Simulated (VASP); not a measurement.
Input of a VASP 6.6.1 run:

Contents of INCAR:

```
PREC = Accurate ; ENCUT = 500
EDIFF = 1E-6 ; ISMEAR = -1
SIGMA = 0.02 ; LREAL = F
LASPH = T ; NELM = 120
ALGO = Normal ; ISIF = 2
LWAVE = F ; LCHARG = T
GGA = PE ; LELF = T
LVHAR = T ; NBANDS = 18
GGA_COMPAT = F
```

KPOINTS

```
Automatic mesh
0
Gamma
  6 6 4
```

POSCAR

```
PtSe2
1.0
    3.7286503637      0.0000000000      0.0000000000
   -1.8643251819      3.2291059368      0.0000000000
    0.0000000000      0.0000000000      5.2771566385
Pt Se
1 2
Direct
    0.0000000000      0.0000000000      0.0000000000
    0.3333333333      0.6666666667      0.2462188963
    0.6666666667      0.3333333333      0.7537811037
```

Potentials or basis: VASP PAW PBE potentials, release 64 (Pt, Se).

Launch:

```console
$ cat potpaw_PBE.64/Pt/POTCAR potpaw_PBE.64/Se/POTCAR > POTCAR
$ mpirun -np 1 vasp_std > vasp.out
```

Question: What does it give for the pressure?

Answer: 3.8 GPa.

Question: Predict the largest force.

Answer: 0.172 eV/Å.

Stress tensor (GPa, compression positive):
```
4.36 0.00 0.00
0.00 4.36 0.00
0.00 0.00 2.57
```

Caveat: the cell stands under pressure.

Cost: the PBE single point behind this (3 atoms in its input) needed 31 s (wall time) on one MPI rank of Intel Xeon 8481C. The host was shared with other jobs.
